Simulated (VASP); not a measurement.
# RbBr (P4/mmm) in VASP: further runs, part 2 of 2

VASP 6.6.1.

### 3 Single point, r2SCAN (uniaxial strain along c: +4.5 %, then relaxed in part)

The input, POSCAR:

```
RbBr
1.0
    4.1018092052      0.0000000000      0.0000000000
    0.0000000000      4.1018092052      0.0000000000
    0.0000000000      0.0000000000      4.3117507785
Rb Br
1 1
Direct
    0.0000000000      0.0000000000      0.0000000000
    0.5000000000      0.5000000000      0.5000000000
```

The input, INCAR.step1:

```
SYSTEM = RbBr
PREC = Accurate ; ENCUT = 520
ISMEAR = 0 ; SIGMA = 0.02
LREAL = .FALSE. ; LASPH = .TRUE.
NELM = 100 ; NBANDS = 15
GGA = PE ; ALGO = Normal
EDIFF = 1E-4 ; LWAVE = .TRUE.
LCHARG = .FALSE.
```

The input, INCAR.step2:

```
SYSTEM = RbBr
PREC = Accurate ; ENCUT = 520
EDIFF = 1E-6 ; ISMEAR = 0
SIGMA = 0.02 ; LREAL = .FALSE.
LASPH = .TRUE. ; NELM = 100
ALGO = Normal ; ISIF = 2
LWAVE = .FALSE. ; LCHARG = .FALSE.
METAGGA = R2SCAN ; LMIXTAU = .TRUE.
NBANDS = 15 ; ISTART = 1
```

The input, KPOINTS:

```
Automatic mesh
0
G
  6 6 6
  0 0 0
```

Potentials or basis: VASP PAW PBE potentials, release 64 (Rb_sv, Br).

Launch:

```sh
cat potpaw_PBE.64/Rb_sv/POTCAR potpaw_PBE.64/Br/POTCAR > POTCAR
cp INCAR.step1 INCAR
mpirun -np 1 vasp_std > vasp.out
cp INCAR.step2 INCAR
mpirun -np 1 vasp_std > vasp.out
```

OUTCAR:

```text
SYSTEM = RbBr
   PREC = Accurate
   ENCUT = 520
   EDIFF = 1E-6
   ISMEAR = 0
   LREAL = .FALSE.
   LASPH = .TRUE.
   NELM = 100
   ISIF = 2
   METAGGA = R2SCAN
   ISTART = 1

 ion  position               nearest neighbor table
   1  0.000  0.000  0.000-   2 3.61   2 3.61   2 3.61   2 3.61   2 3.61   2 3.61   2 3.61   2 3.61

   2  0.500  0.500  0.500-   1 3.61   1 3.61   1 3.61   1 3.61   1 3.61   1 3.61   1 3.61   1 3.61

  LATTYP: Found a simple tetragonal cell.
 ALAT       =     4.1018092052
 C/A-ratio  =     1.0511826764

  Lattice vectors:

 A1 = (   4.1018092052,   0.0000000000,   0.0000000000)
 A2 = (   0.0000000000,   4.1018092052,   0.0000000000)
 A3 = (   0.0000000000,   0.0000000000,   4.3117507785)

Analysis of symmetry for initial positions (statically):
=====================================================================
 Subroutine PRICEL returns:
 Original cell was already a primitive cell.

 Routine SETGRP: Setting up the symmetry group for a
 simple tetragonal supercell.

 Subroutine GETGRP returns: Found 16 space group operations
 (whereof 16 operations were pure point group operations)
 out of a pool of 16 trial point group operations.

The static configuration has the point symmetry D_4h.

Analysis of symmetry for dynamics (positions and initial velocities):
=====================================================================
 Subroutine PRICEL returns:
 Original cell was already a primitive cell.

 Routine SETGRP: Setting up the symmetry group for a
 simple tetragonal supercell.

 Subroutine GETGRP returns: Found 16 space group operations
 (whereof 16 operations were pure point group operations)
 out of a pool of 16 trial point group operations.

The dynamic configuration has the point symmetry D_4h.

 Subroutine INISYM returns: Found 16 space group operations
 (whereof 16 operations are pure point group operations),
 and found     1 'primitive' translations

----------------------------------------------------------------------------------------

[... 123 lines left out ...]
 non-spin polarized calculation
 Gauss-broadening in eV      SIGMA  =   0.02
  energy-cutoff  :      520.00
  volume of cell :       72.54
 maximum number of plane-waves:      1978
 NGX is ok and might be reduce to    32

 number of electron      16.0000001 magnetization

 Free energy of the ion-electron system (eV)
  ---------------------------------------------------
  ext. energy  EPLUGINS =         0.00000000
  ---------------------------------------------------
  free energy    TOTEN  =       -31.09616226 eV

  energy without entropy =      -31.09616226  energy(sigma->0) =      -31.09616226

 E-fermi :  -0.9542     XC(G=0):  -8.1800

 val. band max:       -1.1154626793   @ k =   0.5000   0.0000   0.5000
 cond. band min:       3.4876435610   @ k =   0.0000   0.0000   0.0000
 fundamental gap:      4.6031062403
 Fermi energy:        -0.9542069589

 k-point     1 :       0.0000    0.0000    0.0000
  band No.  band energies     occupation
      1     -27.1497      2.00000
      2     -14.1983      2.00000
      3     -10.6072      2.00000
      4     -10.5802      2.00000
      5     -10.5802      2.00000
      6      -1.5042      2.00000
      7      -1.2613      2.00000
      8      -1.2613      2.00000
      9       3.4876      0.00000
     10       4.8774      0.00000
     11       5.0473      0.00000
     12       9.3099      0.00000
     13       9.3099      0.00000
     14       9.7060      0.00000
[... 401 lines left out ...]
      2     -14.0632      2.00000
      3     -10.8692      2.00000
      4     -10.7433      2.00000
      5     -10.5207      2.00000
      6      -2.4172      2.00000
      7      -2.0390      2.00000
      8      -1.1592      2.00000
      9       5.0518      0.00000
     10       6.0157      0.00000
     11       7.8520      0.00000
     12       8.0132      0.00000
     13       8.5575      0.00000
     14       9.3526      0.00000
     15      11.0653      0.00000

 [... further k-points ...]

------------------------ aborting loop because EDIFF is reached ----------------------------------------

  FORCE on cell =-STRESS in cart. coord.  units (eV):
  Direction    XX          YY          ZZ          XY          YZ          ZX
  --------------------------------------------------------------------------------------
  -------------------------------------------------------------------------------------
  Total        0.0111630      0.0111630     -0.6584472      0.0000000      0.0000000      0.0000000
  in kB        0.2465388      0.2465388    -14.5420957      0.0000000      0.0000000      0.0000000
  external PRESSURE =      -4.6830060 kB  Pullay stress =       0.0000000 kB

 VOLUME and BASIS-vectors are now :
 -----------------------------------------------------------------------------
  energy-cutoff  :      520.00
  volume of cell :       72.54
      direct lattice vectors                 reciprocal lattice vectors
     4.101809205  0.000000000  0.000000000     0.243794860  0.000000000  0.000000000
     0.000000000  4.101809205  0.000000000     0.000000000  0.243794860  0.000000000
     0.000000000  0.000000000  4.311750779     0.000000000  0.000000000  0.231924351

 POSITION                                       TOTAL-FORCE (eV/Angst)
 -----------------------------------------------------------------------------------
      0.00000      0.00000      0.00000         0.000000      0.000000      0.000000
      2.05090      2.05090      2.15588         0.000000      0.000000      0.000000
 -----------------------------------------------------------------------------------
    total drift:                                0.000000      0.000000     -0.000000

  FREE ENERGIE OF THE ION-ELECTRON SYSTEM (eV)
  ---------------------------------------------------
  free  energy   TOTEN  =       -31.0961622623 eV

  energy  without entropy=      -31.0961622623  energy(sigma->0) =      -31.09616226
```

Run time: 45 s. Hardware: 1 thread of Intel Xeon 6975P-C (Granite Rapids), shared host; peak memory 0.19 GiB.

Results:

```yaml
Free_energy: -31.0962 eV
Pressure: -0.5 GPa
Band_gap_on_the_k_mesh: 4.60 eV (least direct gap 4.75 eV)
```

Levels at points of the mesh, in eV from the valence-band top:
```tsv
k point	band 4	band 5	band 6	band 7	band 8	band 9	band 10	band 11	band 12	band 13
(0.00, 0.00, 0.00)	-9.46	-9.46	-0.39	-0.15	-0.15	4.60	5.99	6.16	10.43	10.43
(0.50, 0.00, 0.00)	-9.44	-9.42	-1.71	-0.45	-0.17	7.36	7.56	8.24	9.27	10.29
(0.50, 0.50, 0.00)	-9.77	-9.41	-1.11	-1.11	-0.21	5.91	6.53	8.25	8.25	11.35
(0.00, 0.00, 0.50)	-9.43	-9.43	-1.69	-0.22	-0.22	7.28	7.54	7.86	9.35	10.69
(0.50, 0.00, 0.50)	-9.69	-9.40	-1.16	-1.06	0.00	5.79	6.92	8.64	8.81	11.11
(0.50, 0.50, 0.50)	-9.72	-9.61	-1.36	-1.36	-1.30	8.54	8.75	8.75	9.56	10.04
```

Caveat: the cell differs from its parent crystal (uniaxial strain along c: +4.5 %, then relaxed in part); the PAW data sets were made with another functional, which shifts forces and pressure a little.

### 4 Single point, r2SCAN

This run uses another cell than the first one, of 36.27 Å³/atom.

POSCAR is that of step 3.

The input, INCAR.step1:

```
PREC = Accurate
ENCUT = 520
ISMEAR = 0
SIGMA = 0.02
LREAL = F
LASPH = T
NELM = 100
NBANDS = 15
GGA = PE
ALGO = Normal
EDIFF = 1E-4
LWAVE = T
LCHARG = F
```

The input, INCAR.step2:

```
PREC = Accurate
ENCUT = 520
EDIFF = 1E-6
ISMEAR = 0
SIGMA = 0.02
LREAL = F
LASPH = T
NELM = 100
ALGO = Normal
ISIF = 2
LWAVE = F
LCHARG = F
METAGGA = R2SCAN
LMIXTAU = T
NBANDS = 15
ISTART = 1
```

The input, KPOINTS:

```
regular mesh
0
Gamma
  6 6 6
```

Potentials or basis: VASP PAW PBE potentials, release 64 (Rb_sv, Br).

Launch:

```sh
cat potpaw_PBE.64/Rb_sv/POTCAR potpaw_PBE.64/Br/POTCAR > POTCAR
cp INCAR.step1 INCAR
mpirun -np 1 vasp_std > vasp.out
cp INCAR.step2 INCAR
mpirun -np 1 vasp_std > vasp.out
```

OUTCAR:

```text
PREC = Accurate
   ENCUT = 520
   EDIFF = 1E-6
   ISMEAR = 0
   LREAL = F
   LASPH = T
   NELM = 100
   ISIF = 2
   METAGGA = R2SCAN
   ISTART = 1

 ion  position               nearest neighbor table
   1  0.000  0.000  0.000-   2 3.61   2 3.61   2 3.61   2 3.61   2 3.61   2 3.61   2 3.61   2 3.61

   2  0.500  0.500  0.500-   1 3.61   1 3.61   1 3.61   1 3.61   1 3.61   1 3.61   1 3.61   1 3.61

  LATTYP: Found a simple tetragonal cell.
 ALAT       =     4.1018092052
[... 623 lines left out ...]

------------------------ aborting loop because EDIFF is reached ----------------------------------------

  FORCE on cell =-STRESS in cart. coord.  units (eV):
  Direction    XX          YY          ZZ          XY          YZ          ZX
  --------------------------------------------------------------------------------------
  -------------------------------------------------------------------------------------
  Total        0.0111630      0.0111630     -0.6584472      0.0000000      0.0000000      0.0000000
  in kB        0.2465388      0.2465388    -14.5420957      0.0000000      0.0000000      0.0000000
  external PRESSURE =      -4.6830060 kB  Pullay stress =       0.0000000 kB

 VOLUME and BASIS-vectors are now :
 -----------------------------------------------------------------------------
  energy-cutoff  :      520.00
  volume of cell :       72.54
      direct lattice vectors                 reciprocal lattice vectors
     4.101809205  0.000000000  0.000000000     0.243794860  0.000000000  0.000000000
     0.000000000  4.101809205  0.000000000     0.000000000  0.243794860  0.000000000
     0.000000000  0.000000000  4.311750779     0.000000000  0.000000000  0.231924351

 POSITION                                       TOTAL-FORCE (eV/Angst)
 -----------------------------------------------------------------------------------
      0.00000      0.00000      0.00000         0.000000      0.000000      0.000000
      2.05090      2.05090      2.15588         0.000000      0.000000      0.000000
 -----------------------------------------------------------------------------------
    total drift:                                0.000000      0.000000     -0.000000

  FREE ENERGIE OF THE ION-ELECTRON SYSTEM (eV)
  ---------------------------------------------------
  free  energy   TOTEN  =       -31.0961622623 eV

  energy  without entropy=      -31.0961622623  energy(sigma->0) =      -31.09616226
```

Wall time 44 s (1 thread of Intel Xeon 6975P-C (Granite Rapids), shared host); peak memory 0.2 GiB.

Results:

* Free energy: -31.0962 eV
* Pressure: -0.5 GPa
* Band gap on the k mesh: 4.60 eV (least direct gap 4.75 eV)

Stress tensor (GPa, compression positive):
```
 0.02  0.00  0.00
 0.00  0.02  0.00
 0.00  0.00 -1.45
```

Levels at points of the mesh, in eV from the valence-band top:
```csv
k point,band 5,band 6,band 7,band 8,band 9,band 10,band 11,band 12
"(0.00, 0.00, 0.00)",-9.46,-0.39,-0.15,-0.15,4.60,5.99,6.16,10.43
"(0.50, 0.00, 0.00)",-9.42,-1.71,-0.45,-0.17,7.36,7.56,8.24,9.27
"(0.50, 0.50, 0.00)",-9.41,-1.11,-1.11,-0.21,5.91,6.53,8.25,8.25
"(0.00, 0.00, 0.50)",-9.43,-1.69,-0.22,-0.22,7.28,7.54,7.86,9.35
"(0.50, 0.00, 0.50)",-9.40,-1.16,-1.06,0.00,5.79,6.92,8.64,8.81
"(0.50, 0.50, 0.50)",-9.61,-1.36,-1.36,-1.30,8.54,8.75,8.75,9.56
```

Caveat: the PAW data sets were made with another functional, which shifts forces and pressure a little.
